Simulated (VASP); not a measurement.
Input of a VASP 6.6.1 run:

Contents of INCAR:

```
PREC = Accurate
ENCUT = 500
EDIFF = 1E-6
ISMEAR = 0
SIGMA = 0.1
LREAL = False
LASPH = True
NELM = 120
ALGO = Normal
ISIF = 2
LWAVE = False
LCHARG = False
GGA = PS
NBANDS = 10
GGA_COMPAT = False
```

The input KPOINTS:

```
regular mesh
0
Gamma
  12 12 12
```

The input POSCAR:

```
Cs
1.0
   -2.5648749363      2.5648749363      2.5648749363
    2.5648749363     -2.5648749363      2.5648749363
    2.5648749363      2.5648749363     -2.5648749363
Cs
1
Direct
    0.0000000000      0.0000000000      0.0000000000
```

Potentials or basis: VASP PAW PBE potentials, release 64 (Cs_sv).

The run is started by

```sh
$ cat potpaw_PBE.64/Cs_sv/POTCAR > POTCAR
$ mpirun -np 1 vasp_std > vasp.out
```

(1) Predict the pressure.

(2) Predict the band gap on the k mesh.

Answers

(1) 2.0 GPa.

(2) zero (an odd number of electrons rules out a gap without spin polarisation).

Caveat: the PAW data sets were made with another functional, which shifts forces and pressure a little; spin-orbit coupling is left out, which moves the levels of the heavy elements.

Run time: the PBEsol single point behind this took 14 s on one MPI rank of Intel Xeon 8481C. The host was shared, so the time is rough.
